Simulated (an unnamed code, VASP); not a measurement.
## Au: VASP beside the unnamed code

```
Au
1.0
    -1.65727    1.65727    1.65727
     1.65727   -1.65727    1.65727
     1.65727    1.65727   -1.65727
Au
1
Direct
  0.00000 0.00000 0.00000
```

Alike in both runs: task relaxation of cell and atoms; functional RPBE; dispersion D3(BJ); k mesh 11 × 11 × 11; occupations fermi-dirac, width 0.05 eV; no spin polarisation.

```csv
,VASP,unnamed code
version,VASP 6.6.1,unnamed code
potentials or method,"VASP PAW PBE potentials, release 64 (Au)",unnamed-code PAW
plane-wave cutoff (eV),600,420
valence electrons in the cell,11,19
```

VASP gave:

```
gap on the k mesh at the Fermi level, each at its own relaxed structure (eV) : none
relaxed volume (Å³/atom)                                                     : 14.95
relaxed cell length with the largest relative difference (Å)                 : 2.688
```

Question: What did the unnamed code give for the same quantities?

Answer: gap on the k mesh at the Fermi level, each at its own relaxed structure (eV): none; relaxed volume (Å³/atom): 14.97; relaxed cell length with the largest relative difference (Å): 2.689.

VASP's potentials were made for PBE, not for RPBE. A gap of «none» marks a metal or a gap that the smearing closes. VASP's potentials hold 11 valence electrons a cell and the unnamed code's 19, so a difference there can come from the potentials and not from the codes.

Spin-orbit coupling is off throughout. Noted on VASP's run: the volume moved by over 15 %. Noted on the unnamed code's run: the volume moved by over 15 %; the plane-wave basis is chosen anew once the cell has moved, so the energies of steps on either side of that aren't comparable.

Time and hardware:

- unnamed code: 3.5 s of wall time on 2 threads of an Arm Neoverse V1, started by `dft run input.yaml --threads 2 --pin off --max-ram 5632MiB --backend cpu --events-out ev --progress --plain --runs-dir out`.

Each run was timed once on a host shared with other jobs, which can slow it. The unnamed code's time covers its whole relaxation, of 6 steps. The unnamed code was a development build.
